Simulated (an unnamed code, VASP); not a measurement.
# BP in VASP and in the unnamed code

```xyz
4
Lattice="1.6076 0.9282 8.7400 -1.6076 0.9282 8.7400 0.0000 -1.8563 8.7400" Properties=species:S:1:pos:R:3 pbc="T T T"
B     0.0000    0.0000   24.0757
B     0.0000    0.0000    2.1442
P     0.0000    0.0000    6.5970
P     0.0000    0.0000   19.6229
```

Change from the starting cell: ordered vacancies on the cation sites of antifluorite (R-3m, No. 166).

Alike in both runs: task relaxation of cell and atoms; functional PBE; k mesh 12 × 12 × 12; occupations gaussian, width 0.02 eV; no spin polarisation.

|  | VASP | unnamed code |
| --- | --- | --- |
| version | VASP 6.6.1 | unnamed code |
| potentials or method | VASP PAW PBE potentials, release 64 (B, P) | scalar-relativistic, plane waves, PAW |
| plane-wave cutoff (eV) | 600 | 420 |
| valence electrons in the cell | 16 | 16 |

```tsv
	VASP	unnamed code	unnamed code less VASP
gap on the k mesh at the Fermi level, each at its own relaxed structure (eV)	0.79	0.75	-0.037
relaxed volume (Å³/atom)	20.59	20.83	+0.240
relaxed length of the cell vector where the two differ most in proportion (Å)	9.405	9.498	+0.0922
```

Run times:

- unnamed code: 155 s of wall time on 1 thread of an Intel Xeon Platinum 8259CL (Skylake/Cascade Lake), started by `dft run input.yaml --threads 1 --pin off --max-ram 2048MiB --backend cpu --events-out ev --progress --plain --runs-dir out`.

Each run was timed once on a host shared with other jobs, which can slow it. The unnamed code's time covers its whole relaxation, of 9 steps. The unnamed code was a development build. These times show the scale of the cost.
